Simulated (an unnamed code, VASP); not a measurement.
**LiP16: VASP beside the unnamed code**

```
P Li
1.0
     1.65605    5.20400    4.35000
     1.65605   -5.20400    4.35000
     6.62420    0.00000    0.00000
P Li
16 1
Direct
  0.66439 0.43353 0.21732
  0.18430 0.41222 0.08820
  0.86037 0.06544 0.00569
  0.29470 0.11662 0.14125
  0.65507 0.43433 0.72347
  0.19712 0.38636 0.60132
  0.82135 0.08253 0.52872
  0.31383 0.09859 0.63992
  0.10993 0.97221 0.47588
  0.71351 0.89282 0.34139
  0.36945 0.54441 0.26547
  0.83181 0.60073 0.38903
  0.14062 0.93088 0.97546
  0.67142 0.88735 0.86065
  0.37260 0.56368 0.75689
  0.82181 0.61503 0.88230
  0.37287 0.80899 0.42886
```

Alike in both runs: functional LDA; k mesh 2 × 2 × 2; occupations fermi-dirac, width 0.05 eV; collinear spin.

The unnamed code relaxed the structure, and its values are those at the end. VASP's run is a single point on that final structure, the one shown.

|  | VASP | unnamed code |
| --- | --- | --- |
| version | VASP 6.6.1 | unnamed code |
| potentials or method | VASP PAW LDA potentials, release 64 (P, Li_sv) | scalar-relativistic, plane waves, PAW |
| plane-wave cutoff (eV) | 520 | 420 |
| valence electrons in the cell | 83 | 83 |

The unnamed code gave:

```
rms of the force components (eV/Å) : 0.006
net moment per atom (μB)           : 0.00
```

Problem. Estimate VASP's values.

Solution. rms of the force components (eV/Å): 0.022; net moment per atom (μB): 0.00.

LDA's correlation is that of Perdew and Zunger in VASP and of Perdew and Wang (1992) in the unnamed code. The unnamed code's warnings: seeded moment not kept.

The k mesh is coarse, so the values compare programs but aren't converged. Noted on VASP's run: the cutoff is under 1.25 times that of the potentials, so the pressure is a little rough.

Time and hardware:

|  | VASP | unnamed code |
| --- | --- | --- |
| wall time | not given | 52 s |
| run on | 1 core | 2 threads |
| processor | Intel Xeon 8259CL | Intel Xeon Platinum 8581C (Emerald Rapids) |
| launch command | `mpirun -np 1 vasp_std > vasp.out` | `dft run input.yaml --threads 2 --pin off --max-ram 5120MiB --backend cpu --events-out ev --progress --plain --runs-dir out` |

Each run was timed once on a host shared with other jobs, which can slow it. The unnamed code's time covers its whole relaxation, of 15 steps. The unnamed code was a development build.
